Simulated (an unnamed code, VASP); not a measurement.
## Two plane-wave programs on HfSiO4

```
CELL_PARAMETERS angstrom
-3.28625 3.28625 3.01142
3.28625 -3.28625 3.01142
3.28625 3.28625 -3.01142
ATOMIC_POSITIONS crystal
Hf 0.75000 0.25000 0.50000
Hf 0.00000 0.00000 0.00000
Si 0.25000 0.75000 0.50000
Si 0.50000 0.50000 0.00000
O 0.13439 0.31949 0.81490
O 0.06949 0.75459 0.68510
O 0.50459 0.31949 0.18510
O 0.06949 0.38439 0.31490
O 0.61561 0.93051 0.68510
O 0.68051 0.86561 0.18510
O 0.24541 0.93051 0.31490
O 0.68051 0.49541 0.81490
```

Change from the starting cell: z stretched by +1 %, ions relaxed.

Alike in both runs: functional PBE; k mesh 7 × 7 × 7; occupations fermi-dirac, width 0.02 eV; no spin polarisation.

The unnamed code relaxed the structure, and its values are those at the end. VASP's run is a single point on that final structure, the one shown.

|  | VASP | unnamed code |
| --- | --- | --- |
| version | VASP 6.6.1 | unnamed code |
| potentials or method | VASP PAW PBE potentials, release 64 (Hf_pv, Si, O) | plane-wave PAW, scalar-relativistic |
| plane-wave cutoff (eV) | 520 | 420 |
| valence electrons in the cell | 76 | 108 |

```tsv
	VASP	unnamed code	unnamed code less VASP
gap on the k mesh at the Fermi level (eV)	5.37	5.43	+0.056
pressure (GPa)	2.7	4.3	+1.67
rms of the force components (eV/Å)	0.091	0.001	-0.0900
```

VASP's potentials hold 76 valence electrons a cell and the unnamed code's 108, so a difference there can come from the potentials and not from the codes. The unnamed code's warnings: stress scf threshold loose.

Spin-orbit coupling is off throughout.

How long it took:

- unnamed code: 17 s of wall time on 4 threads of an Intel Xeon Platinum 8488C (Sapphire Rapids), started by `dft run input.yaml --threads 4 --pin off --max-ram 8192MiB --backend cpu --events-out ev --progress --plain --runs-dir out`.

Each time is that of a single run on a host shared with other jobs, which can slow it. The unnamed code's time covers its whole relaxation, of 3 steps. The unnamed code was a development build. These times show the scale of the cost.
